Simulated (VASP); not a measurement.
Crystal: MgO.

```
CELL_PARAMETERS angstrom
3.52072 0.00000 0.00000
-1.76036 3.04903 0.00000
0.00000 0.00000 4.23744
ATOMIC_POSITIONS crystal
Mg 0.66667 0.33333 0.75000
Mg 0.33333 0.66667 0.25000
O 0.66667 0.33333 0.25000
O 0.33333 0.66667 0.75000
```

Base run:

- Program: VASP 6.6.1
- Functional: revPBE
- Potentials or basis: VASP PAW PBE potentials, release 64 (Mg, O)
- Cutoff: 600 eV
- k mesh: 6 × 6 × 6
- Occupations: gaussian, width 0.02 eV
- Spin: no spin polarisation

Its results: band gap on the k mesh 3.37 eV; pressure 2.2 GPa.

**Question.** The run is repeated on the same cell with these changes: functional from revPBE to LDA; potentials or basis from VASP PAW PBE potentials, release 64 (Mg, O) to VASP PAW LDA potentials, release 64 (Mg, O). What comes out?

**Answer.** Band gap on the k mesh 3.16 eV; pressure -9.9 GPa.

Caveats: the PAW data sets were made with another functional, which shifts forces and pressure a little (at least some runs); the cell stands under tension (at least some runs).

Wall time of the runs with 4 atoms in the input: LDA single point, 25 s; revPBE single point, 28 s. They ran on one MPI rank of Intel Xeon Platinum 8259CL (Skylake/Cascade Lake). Launch command: `mpirun -np 1 vasp_std > vasp.out`. Each time covers all that its run computed. The hosts were shared with other jobs, which can slow a run.
